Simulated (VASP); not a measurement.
# MgS: elastic constants with PBEsol

MgS:

```
Mg S
1.0
     0.00000    2.52541    2.52541
     2.52541    0.00000    2.52541
     2.52541    2.52541    0.00000
Mg S
1 1
Direct
  0.00000 0.00000 0.00000
  0.50000 0.50000 0.50000
```

```
Program                   : VASP 6.6.1
Task                      : elastic constants
Functional                : PBEsol
Potentials or basis       : VASP PAW PBE potentials, release 64 (Mg, S)
Cutoff                    : 600 eV
k mesh                    : 8 × 8 × 8
Occupations               : gaussian, width 0.01 eV
Spin                      : no spin polarisation
Dipole correction         : no
Ions in elastic constants : relaxed
Further INCAR settings    : ALGO = Normal; EDIFF = 1e-08; NBANDS = 11; IBRION = 6; POTIM = 0.015; NSW = 1; ISIF = 3
```

| Property | Result |
| --- | --- |
| Elastic constants C11, C12, C44 | 217, 51, 59 GPa |
| Voigt bulk modulus | 106 GPa |
| Highest phonon frequency at Γ, LO-TO splitting left out | 296 cm⁻¹ |

Phonon frequencies in cm⁻¹ (negative: imaginary):
```csv
q point,frequencies
"(0.000, 0.000, 0.000)",0 0 0 296 296 296
```

Elastic tensor in Voigt notation (GPa, in the Cartesian axes of the cell as first typed):
```
217  51  51   0   0   0
 51 217  51   0   0   0
 51  51 217   0   0   0
  0   0   0  59   0   0
  0   0   0   0  59   0
  0   0   0   0   0  59
```

Clamped-ion elastic tensor (GPa):
```
217  51  51   0   0   0
 51 217  51   0   0   0
 51  51 217   0   0   0
  0   0   0  59   0   0
  0   0   0   0  59   0
  0   0   0   0   0  59
```

Run time: 4.1 min on 1 thread of AMD EPYC 9R45 96-Core Processor (Zen 5) (shared host), peak memory 0.24 GiB.

Note on the elastic constants: the cell is under a pressure of 6.9 GPa, the mean of the first three numbers on OUTCAR's first "in kB" line. By the convention of its IBRION = 6 tables, VASP leaves the pressure out of the nine constants of the upper-left block (C11, C12, …, C33). The slopes of stress against strain, which give the moduli and decide stability, include it. So 6.9 GPa was added to those nine, and the others, such as C44, are unchanged. That makes C11 217 GPa in place of 210, and the Voigt bulk modulus 106 GPa in place of 100.

Caveat: the cell is under stress, which shifts elastic constants; the PAW data sets were made with another functional, which shifts forces and pressure a little.
